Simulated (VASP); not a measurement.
# C in VASP: notebook

The runs below take C through single point, with PBE.

Program: VASP 6.6.1. These are calculated values, not measurements. Logs are shortened: lines on timing, memory, paths and dates and some standing lists are left out, and cuts for length are marked.

### Step 1. The cell of the first run

The cell holds a slab with vacuum, 6 atoms: a = 2.465 Å, b = 2.465 Å, c = 15.777 Å, α = 90.00°, β = 90.00°, γ = 120.00°.

### Step 2. Single point, PBE

Contents of INCAR:

```
PREC = Accurate
ENCUT = 520
EDIFF = 1E-6
ISMEAR = 0
SIGMA = 0.05
LREAL = False
LASPH = True
NELM = 120
ALGO = Normal
ISIF = 2
LWAVE = False
LCHARG = True
LDIPOL = True
IDIPOL = 3
DIPOL = 0.5 0.5 0.500
GGA = PE
LELF = True
LVHAR = True
LVACPOTAV = True
NBANDS = 21
GGA_COMPAT = False
NELMDL = -8
```

Contents of KPOINTS:

```
regular mesh
0
Gamma
  15 15 1
```

Contents of POSCAR:

```
C
1.0
    2.4652338850      0.0000000000      0.0000000000
   -1.2326169420      2.1349551700      0.0000000000
    0.0000000000      0.0000000000     15.7768321510
C
6
Direct
    0.0000000000      0.0000000000      0.2852578596
    0.6666666667      0.3333333333      0.2852283625
    0.0000000000      0.0000000000      0.5000131222
    0.3333333333      0.6666666667      0.5000130929
    0.0000000000      0.0000000000      0.7147420562
    0.6666666667      0.3333333333      0.7147716375
```

Potentials or basis: VASP PAW PBE potentials, release 64 (C).

Run with:

```bash
cat potpaw_PBE.64/C/POTCAR > POTCAR
mpirun -np 1 vasp_std > vasp.out
```

OUTCAR:

```text
PREC = Accurate
   ENCUT = 520
   EDIFF = 1E-6
   ISMEAR = 0
   LREAL = False
   LASPH = True
   NELM = 120
   ISIF = 2
   GGA = PE
   NELMDL = -8

 ion  position               nearest neighbor table
   1  0.000  0.000  0.285-   2 1.42   2 1.42   2 1.42
   2  0.667  0.333  0.285-   1 1.42   1 1.42   1 1.42
   3  0.000  0.000  0.500-   4 1.42   4 1.42   4 1.42
   4  0.333  0.667  0.500-   3 1.42   3 1.42   3 1.42
   5  0.000  0.000  0.715-   6 1.42   6 1.42   6 1.42
   6  0.667  0.333  0.715-   5 1.42   5 1.42   5 1.42

  LATTYP: Found a hexagonal cell.
 ALAT       =     2.4652338850
 C/A-ratio  =     6.3997303651

  Lattice vectors:

 A1 = (   2.4652338850,   0.0000000000,   0.0000000000)
 A2 = (  -1.2326169420,   2.1349551700,   0.0000000000)
 A3 = (   0.0000000000,   0.0000000000,  15.7768321510)

Analysis of symmetry for initial positions (statically):
=====================================================================
 Subroutine PRICEL returns:
 Original cell was already a primitive cell.

 Routine SETGRP: Setting up the symmetry group for a
 hexagonal supercell.

 Subroutine GETGRP returns: Found  6 space group operations
 (whereof  6 operations were pure point group operations)
 out of a pool of 24 trial point group operations.

The static configuration has the point symmetry C_3v.

Analysis of symmetry for dynamics (positions and initial velocities):
=====================================================================
 Subroutine PRICEL returns:
 Original cell was already a primitive cell.

 Routine SETGRP: Setting up the symmetry group for a
 hexagonal supercell.

 Subroutine GETGRP returns: Found  6 space group operations
 (whereof  6 operations were pure point group operations)
 out of a pool of 24 trial point group operations.

The dynamic configuration has the point symmetry C_3v.

 Subroutine INISYM returns: Found  6 space group operations
 (whereof  6 operations are pure point group operations),
 and found     1 'primitive' translations

----------------------------------------------------------------------------------------

                                     Primitive cell

  volume of cell :      83.0361

  direct lattice vectors                    reciprocal lattice vectors
     2.465233885  0.000000000  0.000000000     0.405641025  0.234196955  0.000000000
    -1.232616942  2.134955170  0.000000000     0.000000000  0.468393910  0.000000000
[... 101 lines left out ...]
   POTIM  = 0.5000    time-step for ionic-motion
   TEBEG  =    0.0;   TEEND  =   0.0 temperature during run
   PSTRESS=    0.0 pullay stress
   NELECT =      24.0000    total number of electrons
   NUPDOWN=      -1.0000    fix difference up-down
   EMIN   =  10.00;   EMAX   =-10.00  energy-range for DOS
   EFERMI =   0.00;   METHOD = LEGACY
   ISMEAR =     0;   SIGMA  =   0.05  broadening in eV -4-tet -1-fermi 0-gaus
   EFERMI_NEDOS =   21; number of points for ismear=-14 and -15
   IALGO  =     38    algorithm
   IMIX   =      4    mixing-type and parameters
     AMIX     =   0.40;   BMIX     =  1.00
     AMIX_MAG =   1.60;   BMIX_MAG =  1.00
  volume/ion in A,a.u.               =      13.84        93.39
  Fermi-wavevector in a.u.,A,eV,Ry     =   1.082405  2.045448 15.940586  1.171600
  Thomas-Fermi vector in A             =   2.218445
   LORBIT       =      0    0 simple, 1 ext, 2 COOP (PROOUT), +10 PAW based schemes
   GGA     = PE    functional components
   LHFCALC =     F    Hartree Fock is set to
   AEXX    =    0.0000 exact exchange contribution
   IVDW    =     0    specifies the selected vdW correction
   LEPSILON=     F    determine dielectric tensor
   LRPA    =     F    only Hartree local field effects (RPA)
 non-spin polarized calculation
 Gauss-broadening in eV      SIGMA  =   0.05
  energy-cutoff  :      520.00
  volume of cell :       83.04
 maximum number of plane-waves:      2264
   NGX =  9   NGY =  9   NGZ = 59

 dipolmoment           0.000000      0.000000     -0.000011 electrons x Angstroem

 number of electron      23.9999994 magnetization

 dipolmoment           0.000000      0.000000      0.000001 electrons x Angstroem

 Free energy of the ion-electron system (eV)
  ---------------------------------------------------
  ext. energy  EPLUGINS =         0.00000000
  ---------------------------------------------------
  free energy    TOTEN  =       -55.29901231 eV

  energy without entropy =      -55.29802425  energy(sigma->0) =      -55.29851828

 E-fermi :   1.4424     XC(G=0):  -7.1056

 val. band max:        1.4371669862   @ k =   0.3333   0.3333   0.0000
 cond. band min:       1.4432534726   @ k =   0.3333   0.3333   0.0000
 fundamental gap:      0.0060864863
 Fermi energy:         1.4423876257

 k-point     1 :       0.0000    0.0000    0.0000
  band No.  band energies     occupation
      1     -18.1645      2.00000
      2     -18.0718      2.00000
      3     -17.9675      2.00000
      4      -6.7938      2.00000
      5      -6.1773      2.00000
      6      -5.4808      2.00000
[... 565 lines left out ...]
     20      12.8743      0.00000
     21      13.0949      0.00000

 [... further k-points ...]

------------------------ aborting loop because EDIFF is reached ----------------------------------------

  FORCE on cell =-STRESS in cart. coord.  units (eV):
  Direction    XX          YY          ZZ          XY          YZ          ZX
  --------------------------------------------------------------------------------------
  -------------------------------------------------------------------------------------
  Total        0.3757607      0.3757607      0.6608315      0.0000000      0.0000000      0.0000000
  in kB        7.2502881      7.2502881     12.7507173      0.0000000      0.0000000      0.0000000
  external PRESSURE =       9.0837645 kB  Pullay stress =       0.0000000 kB

 VOLUME and BASIS-vectors are now :
 -----------------------------------------------------------------------------
  energy-cutoff  :      520.00
  volume of cell :       83.04
      direct lattice vectors                 reciprocal lattice vectors
     2.465233885  0.000000000  0.000000000     0.405641025  0.234196955  0.000000000
    -1.232616942  2.134955170  0.000000000     0.000000000  0.468393910  0.000000000
     0.000000000  0.000000000 15.776832151     0.000000000  0.000000000  0.063384081

 POSITION                                       TOTAL-FORCE (eV/Angst)
 -----------------------------------------------------------------------------------
      0.00000      0.00000      4.50047        -0.000000     -0.000000     -0.050799
      1.23262      0.71165      4.50000        -0.000000      0.000000     -0.050980
      0.00000      0.00000      7.88862        -0.000000      0.000000     -0.000069
      0.00000      1.42330      7.88862         0.000000     -0.000000     -0.000078
      0.00000      0.00000     11.27637         0.000000      0.000000      0.050882
      1.23262      0.71165     11.27683        -0.000000      0.000000      0.051044
 -----------------------------------------------------------------------------------
    total drift:                               -0.000000      0.000000     -0.000007

  FREE ENERGIE OF THE ION-ELECTRON SYSTEM (eV)
  ---------------------------------------------------
  free  energy   TOTEN  =       -55.2990123098 eV

  energy  without entropy=      -55.2980242501  energy(sigma->0) =      -55.29851828

 vacuum level on the upper side and lower side of the slab         5.718         5.718
```

OSZICAR:

```text
N       E                     dE             d eps       ncg     rms          rms(c)
DAV:   1     0.109010150331E+03    0.10901E+03   -0.11678E+04  1134   0.100E+03
DAV:   2    -0.499187101466E+02   -0.15893E+03   -0.15327E+03  1531   0.225E+02
DAV:   3    -0.588001320314E+02   -0.88814E+01   -0.88285E+01  1422   0.543E+01
[... 14 lines left out ...]
DAV:  18    -0.552989406850E+02   -0.14673E-03   -0.12219E-05  1373   0.236E-02    0.352E-03
DAV:  19    -0.552989937475E+02   -0.53062E-04   -0.20165E-06  1303   0.924E-03    0.237E-03
DAV:  20    -0.552990087347E+02   -0.14987E-04   -0.36792E-07  1185   0.363E-03    0.544E-04
DAV:  21    -0.552990117978E+02   -0.30631E-05   -0.96142E-08  1185   0.135E-03    0.219E-04
DAV:  22    -0.552990123098E+02   -0.51197E-06   -0.28761E-08  1139   0.738E-04
   1 F= -.55299012E+02 E0= -.55298518E+02  d E =-.988060E-03
```

stdout:

```text
POSCAR found type information on POSCAR C
 POSCAR found :  1 types and       6 ions
 scaLAPACK will be used
 LDA part: xc-table for (Slater+PW92), standard interpolation
 POSCAR, INCAR and KPOINTS ok, starting setup
 FFT: planning ... GRIDC
 FFT: planning ... GRID_SOFT
 FFT: planning ... GRID
 WAVECAR not read
 entering main loop
 -----------------------------------------------------------------------------
|                                                                             |
|           W    W    AA    RRRRR   N    N  II  N    N   GGGG   !!!           |
|           W    W   A  A   R    R  NN   N  II  NN   N  G    G  !!!           |
|           W    W  A    A  R    R  N N  N  II  N N  N  G       !!!           |
|           W WW W  AAAAAA  RRRRR   N  N N  II  N  N N  G  GGG   !            |
|           WW  WW  A    A  R   R   N   NN  II  N   NN  G    G                |
|           W    W  A    A  R    R  N    N  II  N    N   GGGG   !!!           |
|                                                                             |
|     Did not find any points to average over, which means that no vacuum     |
|     field-free region was found. Please increase the size of  your cell     |
|     in the dimension of the dipole correction to obtain accurate            |
|     workfunction values.                                                    |
|                                                                             |
 -----------------------------------------------------------------------------
```

Run time: 2.4 min. Hardware: 1 thread of Intel Xeon 8481C, shared host; peak memory 0.19 GiB.

Results:

| Property | Result |
| --- | --- |
| Free energy | -55.2990 eV |
| Largest force | 0.051 eV/Å |

Forces in eV/Å, atoms in the order of the input:
```
C    0.000  0.000 -0.051
C    0.000  0.000 -0.051
C    0.000  0.000  0.000
C    0.000  0.000  0.000
C    0.000  0.000  0.051
C    0.000  0.000  0.051
```

### Step 3. Single point, PBE

This run uses another cell than the first one.

Contents of INCAR:

```
PREC     = Accurate       # precision mode
ENCUT    = 520            # plane-wave cutoff, eV
EDIFF    = 1E-6           # SCF threshold, eV
ISMEAR   = 0              # smearing method
SIGMA    = 0.05           # smearing width, eV
LREAL    = F              # projectors in reciprocal space
LASPH    = T              # aspherical terms in the spheres
NELM     = 120            # most SCF steps
ALGO     = Normal         # electronic algorithm
ISIF     = 2              # what is computed and relaxed
LWAVE    = F              # write WAVECAR
LCHARG   = F              # write CHGCAR
LDIPOL   = T            
IDIPOL   = 3            
DIPOL    = 0.5 0.5 0.500
GGA      = PE             # functional
NBANDS   = 21             # bands
GGA_COMPAT= F            
NELMDL   = -8
```

KPOINTS is that of step 2.

Contents of POSCAR:

```
C
1.0
    2.4652338850      0.0000000000      0.0000000000
   -1.2326169420      2.1349551700      0.0000000000
    0.0000000000      0.0000000000     33.5536643030
C
6
Direct
    0.0000000000      0.0000000000      0.3990288907
    0.6666666667      0.3333333333      0.3990150213
    0.0000000000      0.0000000000      0.5000061700
    0.3333333333      0.6666666667      0.5000061562
    0.0000000000      0.0000000000      0.6009710697
    0.6666666667      0.3333333333      0.6009849787
```

Potentials or basis: VASP PAW PBE potentials, release 64 (C).

Run with:

```bash
cat potpaw_PBE.64/C/POTCAR > POTCAR
mpirun -np 1 vasp_std > vasp.out
```

OUTCAR:

```text
PREC = Accurate
   ENCUT = 520
   EDIFF = 1E-6
   ISMEAR = 0
   LREAL = F
   LASPH = T
   NELM = 120
   ISIF = 2
   GGA = PE
   NELMDL = -8

 ion  position               nearest neighbor table
   1  0.000  0.000  0.399-   2 1.42   2 1.42   2 1.42
   2  0.667  0.333  0.399-   1 1.42   1 1.42   1 1.42
   3  0.000  0.000  0.500-   4 1.42   4 1.42   4 1.42
   4  0.333  0.667  0.500-   3 1.42   3 1.42   3 1.42
   5  0.000  0.000  0.601-   6 1.42   6 1.42   6 1.42
   6  0.667  0.333  0.601-   5 1.42   5 1.42   5 1.42

  LATTYP: Found a hexagonal cell.
[... 788 lines left out ...]
  Total        0.3743863      0.3743863      0.6589798      0.0000000      0.0000000      0.0000000
  in kB        3.3965944      3.3965944      5.9785497      0.0000000      0.0000000      0.0000000
  external PRESSURE =       4.2572462 kB  Pullay stress =       0.0000000 kB

 VOLUME and BASIS-vectors are now :
 -----------------------------------------------------------------------------
  energy-cutoff  :      520.00
  volume of cell :      176.60
      direct lattice vectors                 reciprocal lattice vectors
     2.465233885  0.000000000  0.000000000     0.405641025  0.234196955  0.000000000
    -1.232616942  2.134955170  0.000000000     0.000000000  0.468393910  0.000000000
     0.000000000  0.000000000 33.553664303     0.000000000  0.000000000  0.029803004

 POSITION                                       TOTAL-FORCE (eV/Angst)
 -----------------------------------------------------------------------------------
      0.00000      0.00000     13.38888         0.000000      0.000000     -0.050827
      1.23262      0.71165     13.38842        -0.000000     -0.000000     -0.051022
      0.00000      0.00000     16.77704        -0.000000     -0.000000     -0.000067
      0.00000      1.42330     16.77704        -0.000000      0.000000     -0.000076
      0.00000      0.00000     20.16478         0.000000     -0.000000      0.050909
      1.23262      0.71165     20.16525         0.000000     -0.000000      0.051083
 -----------------------------------------------------------------------------------
    total drift:                               -0.000000      0.000000      0.000008

  FREE ENERGIE OF THE ION-ELECTRON SYSTEM (eV)
  ---------------------------------------------------
  free  energy   TOTEN  =       -55.3007546343 eV

  energy  without entropy=      -55.2997666096  energy(sigma->0) =      -55.30026062

 vacuum level on the upper side and lower side of the slab         2.681         2.681
```

OSZICAR:

```text
N       E                     dE             d eps       ncg     rms          rms(c)
DAV:   1     0.181475667693E+03    0.18148E+03   -0.99271E+03  1134   0.896E+02
DAV:   2    -0.393835441587E+02   -0.22086E+03   -0.20342E+03  1660   0.218E+02
DAV:   3    -0.585751869027E+02   -0.19192E+02   -0.19112E+02  1443   0.725E+01
[... 19 lines left out ...]
DAV:  23    -0.553007400766E+02   -0.43167E-05   -0.49601E-08  1211   0.138E-03    0.482E-04
DAV:  24    -0.553007514493E+02   -0.11373E-04   -0.22262E-07  1084   0.145E-03    0.203E-04
DAV:  25    -0.553007530055E+02   -0.15563E-05   -0.74490E-09  1183   0.498E-04    0.134E-04
DAV:  26    -0.553007541801E+02   -0.11746E-05   -0.41842E-09  1066   0.313E-04    0.993E-05
DAV:  27    -0.553007546343E+02   -0.45423E-06   -0.21559E-09  1068   0.187E-04
   1 F= -.55300755E+02 E0= -.55300261E+02  d E =-.988025E-03
```

stdout:

```text
POSCAR found type information on POSCAR C
 POSCAR found :  1 types and       6 ions
 scaLAPACK will be used
 LDA part: xc-table for (Slater+PW92), standard interpolation
 POSCAR, INCAR and KPOINTS ok, starting setup
 FFT: planning ... GRIDC
 FFT: planning ... GRID_SOFT
 FFT: planning ... GRID
 WAVECAR not read
 entering main loop
```

It took 4.8 min on 1 thread of Intel Xeon 8481C, shared host; peak memory 0.29 GiB.

What came out:

| Quantity | Value |
| --- | --- |
| Free energy | -55.3008 eV |
| Largest force | 0.051 eV/Å |

Forces on the atoms (eV/Å):
```
C    0.000  0.000 -0.051
C    0.000  0.000 -0.051
C    0.000  0.000  0.000
C    0.000  0.000  0.000
C    0.000  0.000  0.051
C    0.000  0.000  0.051
```

(Part 1 of 2 ends here.)
